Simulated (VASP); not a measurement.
Set up this calculation in VASP 6.6.1, as the native input.

| Item | Value |
| --- | --- |
| Task | single point |
| Functional | PBE |
| Potentials or basis | VASP PAW PBE potentials, release 64 (Rb_sv, O) |
| Cutoff | 520 eV |
| k mesh | 4 × 4 × 4 |
| Occupations | gaussian, width 0.1 eV |
| Spin | no spin polarisation |
| Dipole correction | no |
| Further INCAR settings | ALGO = Normal; EDIFF = 1e-07; NBANDS = 29 |

The structure of Rb4O lies in POSCAR:

```
Rb4O
1.0
   -4.3429241490      4.3429241490      4.3429241490
    4.3429241490     -4.3429241490      4.3429241490
    4.3429241490      4.3429241490     -4.3429241490
Rb O
4 1
Direct
    0.0000000000      0.6616322812      0.0000000000
    0.3383677188      0.3383677188      0.3383677188
    0.0000000000      0.0000000000      0.6616322812
    0.6616322812      0.0000000000      0.0000000000
    0.0000000000      0.0000000000      0.0000000000
```

The cell was generated, and may not be a known phase.

The input as run:

INCAR

```
SYSTEM = Rb4O
ALGO = Normal ; EDIFF = 1E-7
ENCUT = 520 ; GGA = PE
ISIF = 2 ; ISMEAR = 0
LASPH = .True. ; LCHARG = .False.
LREAL = .False. ; LWAVE = .False.
NBANDS = 29 ; NELM = 60
PREC = Accurate ; SIGMA = 0.1
```

KPOINTS

```
k-points
0
Gamma
  4 4 4
  0 0 0
```

Potentials or basis: VASP PAW PBE potentials, release 64 (Rb_sv, O).

The run is started by

```console
$ cat potpaw_PBE.64/Rb_sv/POTCAR potpaw_PBE.64/O/POTCAR > POTCAR
$ mpirun -np 1 vasp_std > vasp.out
```

Results of the run:

```
Pressure               : 0.2 GPa
Largest force          : 0.062 eV/Å
Band gap on the k mesh : zero (bands 21 and 22 overlap by 0.74 eV)
```

Wall time 94 s on 1 thread of Intel(R) Xeon(R) Platinum 8488C (Sapphire Rapids), with other jobs on the host, peak memory 0.44 GiB.
